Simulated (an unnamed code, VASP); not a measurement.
**Sn2Sb2Te: VASP beside the unnamed code**

```
CELL_PARAMETERS angstrom
8.61979 0.00000 0.00000
0.00000 8.61979 0.00000
0.00000 0.00000 4.19669
ATOMIC_POSITIONS crystal
Sn 0.82724 0.32724 0.50000
Sn 0.32724 0.17276 0.50000
Sn 0.67276 0.82724 0.50000
Sn 0.17276 0.67276 0.50000
Sb 0.62856 0.12856 0.00000
Sb 0.37144 0.87144 0.00000
Sb 0.12856 0.37144 0.00000
Sb 0.87144 0.62856 0.00000
Te 0.00000 0.00000 0.00000
Te 0.50000 0.50000 0.00000
```

Change from the starting cell: species swapped into the Gd2CdPd2 type (P4/mbm, No. 127).

Alike in both runs: task single point; functional PBE; k mesh 2 × 2 × 4; occupations gaussian, width 0.1 eV; no spin polarisation.

```csv
,VASP,unnamed code
version,VASP 6.6.1,unnamed code
potentials or method,"VASP PAW PBE potentials, release 64 (Sn_d, Sb, Te)","scalar-relativistic, plane waves, PAW"
plane-wave cutoff (eV),520,420
valence electrons in the cell,88,148
```

|  | VASP | unnamed code | unnamed code less VASP |
| --- | --- | --- | --- |
| gap on the k mesh at the Fermi level (eV) | none | none | - |
| pressure (GPa) | -2.3 | -2.2 | +0.06 |
| traceless stress, the component that is largest in VASP (GPa) | -0.62 | -0.63 | -0.004 |
| rms of the force components (eV/Å) | 0.100 | 0.099 | -0.0011 |

Atom by atom the forces differ by 0.001 eV/Å (rms over components). A gap of «none» marks a metal or a gap that the smearing closes. VASP's potentials hold 88 valence electrons a cell and the unnamed code's 148, so a difference there can come from the potentials and not from the codes.

The k mesh is coarse, so the values compare programs but aren't converged. Spin-orbit coupling is off throughout.

Cost of the runs:

- unnamed code: 30 s of wall time on 1 thread of an Intel Xeon at 2.5 GHz (Skylake/Cascade Lake), started by `dft run input.yaml --threads 1 --pin off --max-ram 2560MiB --backend cpu --events-out ev --progress --plain --runs-dir out`.

Each time is that of a single run on a shared host, so it is rough. A run may also have computed things that aren't shown. The unnamed code was a development build. These times show the scale of the cost.
